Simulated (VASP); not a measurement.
# N2 in VASP: single point with PBE+D3(BJ)

Aim: the single point of N2 with PBE+D3(BJ).

Program: VASP 6.6.1. These are calculated values, not measurements. Logs are shortened: lines on timing, memory, paths and dates and some standing lists are left out, and cuts for length are marked.

### 1 The cell of the first run

The cell holds a molecule in a box, 2 atoms: a = 7.588 Å, b = 6.235 Å, c = 23.150 Å, α = 90.00°, β = 90.00°, γ = 90.00°.

### 2 Single point, PBE+D3(BJ)

INCAR reads:

```
PREC = Accurate
ENCUT = 520
EDIFF = 1E-6
ISMEAR = 0
SIGMA = 0.05
LREAL = False
LASPH = True
NELM = 120
ALGO = Normal
ISIF = 2
LWAVE = False
LCHARG = False
LDIPOL = True
IDIPOL = 3
DIPOL = 0.5 0.5 0.648
GGA = PE
IVDW = 12
NBANDS = 12
GGA_COMPAT = False
NELMDL = -8
```

KPOINTS reads:

```
Automatic mesh
0
Gamma
  2 3 1
```

POSCAR reads:

```
N
1.0
    7.5878855819      0.0000000000      0.0000000000
    0.0000000000      6.2354893696      0.0000000000
    0.0000000000      0.0000000000     23.1504677833
N
2
Direct
    0.5910277055      0.6625705314      0.6691513012
    0.5360473886      0.6067058319      0.6277594585
```

Potentials or basis: VASP PAW PBE potentials, release 64 (N).

On the command line:

```console
cat potpaw_PBE.64/N/POTCAR > POTCAR
mpirun -np 1 vasp_std > vasp.out
```

OUTCAR:

```text
PREC = Accurate
   ENCUT = 520
   EDIFF = 1E-6
   ISMEAR = 0
   LREAL = False
   LASPH = True
   NELM = 120
   ISIF = 2
   GGA = PE
   IVDW = 12
   NELMDL = -8
 IVDW          = 12

 ion  position               nearest neighbor table
   1  0.591  0.663  0.669-   2 1.10
   2  0.536  0.607  0.628-   1 1.10

  LATTYP: Found a simple orthorhombic cell.
 ALAT       =     6.2354893696
 B/A-ratio  =     1.2168869406
 C/A-ratio  =     3.7126946116

  Lattice vectors:

 A1 = (   0.0000000000,  -6.2354893696,   0.0000000000)
 A2 = (   7.5878855819,   0.0000000000,   0.0000000000)
 A3 = (   0.0000000000,   0.0000000000,  23.1504677833)

Analysis of symmetry for initial positions (statically):
=====================================================================
 Subroutine PRICEL returns:
 Original cell was already a primitive cell.

 Routine SETGRP: Setting up the symmetry group for a
 simple orthorhombic supercell.

 Subroutine GETGRP returns: Found  2 space group operations
 (whereof  1 operations were pure point group operations)
 out of a pool of  8 trial point group operations.

The static configuration has the point symmetry C_1 .
 The point group associated with its full space group is S_2 .

Analysis of symmetry for dynamics (positions and initial velocities):
=====================================================================
 Subroutine PRICEL returns:
 Original cell was already a primitive cell.

 Routine SETGRP: Setting up the symmetry group for a
 simple orthorhombic supercell.

 Subroutine GETGRP returns: Found  2 space group operations
 (whereof  1 operations were pure point group operations)
 out of a pool of  8 trial point group operations.

The dynamic configuration has the point symmetry C_1 .
 The point group associated with its full space group is S_2 .

 Subroutine INISYM returns: Found  2 space group operations
 (whereof  1 operations are pure point group operations),
 and found     1 'primitive' translations

----------------------------------------------------------------------------------------

                                     Primitive cell

  volume of cell :    1095.3454

  direct lattice vectors                    reciprocal lattice vectors
     7.587885582  0.000000000  0.000000000     0.131789019  0.000000000  0.000000000
     0.000000000  6.235489370  0.000000000     0.000000000  0.160372337  0.000000000
     0.000000000  0.000000000 23.150467783     0.000000000  0.000000000  0.043195671

  length of vectors
     7.587885582  6.235489370 23.150467783     0.131789019  0.160372337  0.043195671

  position of ions in fractional coordinates (direct lattice)
     0.591027705  0.662570531  0.669151301
     0.536047389  0.606705832  0.627759459

  ion indices of the primitive-cell ions
   primitive index   ion index
                 1           1
                 2           2

----------------------------------------------------------------------------------------

 KPOINTS: Automatic mesh

Automatic generation of k-mesh.
 Grid dimensions read from file:
 generate k-points for:    2    3    1

 Generating k-lattice:

  Cartesian coordinates                     Fractional coordinates (reciprocal lattice)
     0.065894510  0.000000000  0.000000000     0.500000000  0.000000000  0.000000000
     0.000000000  0.053457446  0.000000000     0.000000000  0.333333333  0.000000000
     0.000000000  0.000000000  0.043195671     0.000000000  0.000000000  1.000000000

  Length of vectors
     0.065894510  0.053457446  0.043195671

  Shift w.r.t. Gamma in fractional coordinates (k-lattice)
     0.000000000  0.000000000  0.000000000

 Subroutine IBZKPT returns following result:
 ===========================================

 Found      4 irreducible k-points:

 Following reciprocal coordinates:
            Coordinates               Weight
  0.000000  0.000000  0.000000      1.000000
  0.500000  0.000000  0.000000      1.000000
  0.000000  0.333333  0.000000      2.000000
  0.500000  0.333333  0.000000      2.000000
   k-points           NKPTS =      4   k-points in BZ     NKDIM =      4   number of bands    NBANDS=     12
   number of dos      NEDOS =    301   number of ions     NIONS =      2
   total plane-waves  NPLWV = 483840
   dimension x,y,z NGX =    56 NGY =   48 NGZ =  180
   dimension x,y,z NGXF=   112 NGYF=   96 NGZF=  360
   ions per type =               2
   NGX,Y,Z   is equivalent  to a cutoff of  12.27, 12.80, 12.93 a.u.
   NGXF,Y,Z  is equivalent  to a cutoff of  24.54, 25.59, 25.85 a.u.
 SYSTEM =  unknown system
   PREC   = accura    normal or accurate (medium, high low for compatibility)
   ISTART =      0    job   : 0-new  1-cont  2-samecut
   ICHARG =      2    charge: 1-file 2-atom 10-const
   ISPIN  =      1    spin polarized calculation?
   LNONCOLLINEAR =      F non collinear calculations
   LSORBIT =      F    spin-orbit coupling
   LASPH  =      T    aspherical Exc in radial PAW
   ENCUT  =  520.0 eV  38.22 Ry    6.18 a.u.  14.11 11.59 43.04*2*pi/ulx,y,z
   NELM   =    120;   NELMIN=  2; NELMDL= -8     # of ELM steps
   EDIFF  = 0.1E-05   stopping-criterion for ELM
   LREAL  =      F    real-space projection
   EDIFFG = 0.1E-04   stopping-criterion for IOM
   NSW    =      0    number of steps for IOM
   IBRION =     -1    ionic relax: 0-MD 1-quasi-New 2-CG
   NFREE  =      0    steps in history (QN), initial steepest desc. (CG)
   ISIF   =      2    stress and relaxation
   ISYM   =      2    0-nonsym 1-usesym 2-fastsym
   POTIM  = 0.5000    time-step for ionic-motion
   TEBEG  =    0.0;   TEEND  =   0.0 temperature during run
   PSTRESS=    0.0 pullay stress
   NELECT =      10.0000    total number of electrons
   NUPDOWN=      -1.0000    fix difference up-down
   EMIN   =  10.00;   EMAX   =-10.00  energy-range for DOS
   EFERMI =   0.00;   METHOD = LEGACY
   ISMEAR =     0;   SIGMA  =   0.05  broadening in eV -4-tet -1-fermi 0-gaus
   EFERMI_NEDOS =   21; number of points for ismear=-14 and -15
   IALGO  =     38    algorithm
   IMIX   =      4    mixing-type and parameters
     AMIX     =   0.40;   BMIX     =  1.00
     AMIX_MAG =   1.60;   BMIX_MAG =  1.00
  volume/ion in A,a.u.               =     547.67      3695.88
  Fermi-wavevector in a.u.,A,eV,Ry     =   0.342156  0.646582  1.592846  0.117071
  Thomas-Fermi vector in A             =   1.247286
   LORBIT       =      0    0 simple, 1 ext, 2 COOP (PROOUT), +10 PAW based schemes
   GGA     = PE    functional components
   LHFCALC =     F    Hartree Fock is set to
   AEXX    =    0.0000 exact exchange contribution
   IVDW    =    12    specifies the selected vdW correction
   LEPSILON=     F    determine dielectric tensor
   LRPA    =     F    only Hartree local field effects (RPA)
 non-spin polarized calculation
 Gauss-broadening in eV      SIGMA  =   0.05
  energy-cutoff  :      520.00
  volume of cell :     1095.35
 maximum number of plane-waves:     29556
   NGX = 29   NGY = 23   NGZ = 87

 dipolmoment           0.000000      0.000000     -0.000000 electrons x Angstroem

 number of electron      10.0000002 magnetization

 dipolmoment           0.000000      0.000000      0.000001 electrons x Angstroem

 Free energy of the ion-electron system (eV)
  ---------------------------------------------------
  ext. energy  EPLUGINS =         0.00000000
  ---------------------------------------------------
  free energy    TOTEN  =       -16.64161713 eV

  energy without entropy =      -16.64161713  energy(sigma->0) =      -16.64161713

 E-fermi :  -9.8572     XC(G=0):  -0.5416

 val. band max:      -10.1114739132   @ k =   0.5000   0.3333   0.0000
 cond. band min:      -1.9104276792   @ k =   0.0000   0.0000   0.0000
 fundamental gap:      8.2010462340
 Fermi energy:        -9.8571789772

 k-point     1 :       0.0000    0.0000    0.0000
  band No.  band energies     occupation
      1     -28.2747      2.00000
      2     -13.3748      2.00000
      3     -11.5382      2.00000
      4     -11.5364      2.00000
      5     -10.1143      2.00000
      6      -1.9104      0.00000
      7      -1.9068      0.00000
      8      -0.3778      0.00000
      9       0.1843      0.00000
     10       0.2451      0.00000
     11       0.9370      0.00000
     12       1.0434      0.00000

 k-point     2 :       0.5000    0.0000    0.0000
  band No.  band energies     occupation
      1     -28.2746      2.00000
      2     -13.3748      2.00000
      3     -11.5385      2.00000
      4     -11.5364      2.00000
      5     -10.1139      2.00000
      6      -1.9075      0.00000
      7      -1.9059      0.00000
      8       0.2127      0.00000
      9       0.2544      0.00000
     10       0.7397      0.00000
     11       0.8874      0.00000
     12       0.8974      0.00000

 k-point     3 :       0.0000    0.3333    0.0000
  band No.  band energies     occupation
      1     -28.2746      2.00000
      2     -13.3748      2.00000
      3     -11.5395      2.00000
      4     -11.5379      2.00000
      5     -10.1118      2.00000
      6      -1.9102      0.00000
      7      -1.9083      0.00000
      8       0.0194      0.00000
      9       0.6132      0.00000
     10       0.6706      0.00000
     11       1.2052      0.00000
     12       1.3612      0.00000

 k-point     4 :       0.5000    0.3333    0.0000
  band No.  band energies     occupation
      1     -28.2746      2.00000
      2     -13.3749      2.00000
      3     -11.5395      2.00000
      4     -11.5382      2.00000
      5     -10.1115      2.00000
      6      -1.9100      0.00000
      7      -1.9054      0.00000
      8       0.5710      0.00000
      9       0.6642      0.00000
     10       1.1657      0.00000
     11       1.3151      0.00000
     12       1.3168      0.00000

------------------------ aborting loop because EDIFF is reached ----------------------------------------

 vacuum level on the upper side and lower side of the slab       (xc-potential included)        -0.005        -0.005

 Edisp (eV)   -0.01324

 E8    (eV) :    -0.0036

  FORCE on cell =-STRESS in cart. coord.  units (eV):
  Direction    XX          YY          ZZ          XY          YZ          ZX
  --------------------------------------------------------------------------------------
  -------------------------------------------------------------------------------------
  Total       0.22406     0.13362     1.43858     0.23770     0.54587     0.65248
  in kB       0.32773     0.19545     2.10423     0.34769     0.79845     0.95439
  external pressure =        0.88 kB  Pullay stress =        0.00 kB

 VOLUME and BASIS-vectors are now :
 -----------------------------------------------------------------------------
  energy-cutoff  :      520.00
  volume of cell :     1095.35
      direct lattice vectors                 reciprocal lattice vectors
     7.587885582  0.000000000  0.000000000     0.131789019  0.000000000  0.000000000
     0.000000000  6.235489370  0.000000000     0.000000000  0.160372337  0.000000000
     0.000000000  0.000000000 23.150467783     0.000000000  0.000000000  0.043195671

 POSITION                                       TOTAL-FORCE (eV/Angst)
 -----------------------------------------------------------------------------------
      4.48465      4.13145     15.49117         0.690831      0.577866      1.584809
      4.06747      3.78311     14.53293        -0.690831     -0.577866     -1.584809
 -----------------------------------------------------------------------------------
    total drift:                               -0.000000      0.000004     -0.000019

  FREE ENERGIE OF THE ION-ELECTRON SYSTEM (eV)
  ---------------------------------------------------
  free  energy   TOTEN  =       -16.6548546974 eV

  energy  without entropy=      -16.6548546974  energy(sigma->0) =      -16.65485470

 vacuum level on the upper side and lower side of the slab         0.152         0.152
```

Run time: 1.7 min. Hardware: 1 thread of Intel Xeon Platinum 8259CL at 2.50GHz (Skylake/Cascade Lake), shared host; peak memory 0.85 GiB.

Results:

| Property | Result |
| --- | --- |
| Free energy | -16.6549 eV |
| Largest force | 1.823 eV/Å |
| Gap between the frontier levels | 8.20 eV |
| Dispersion energy per atom | -0.007 eV |

Forces on the atoms (eV/Å):
```
N    0.691  0.578  1.585
N   -0.691 -0.578 -1.585
```

Caveat: the standard files for N, O and F lose accuracy on very short bonds.
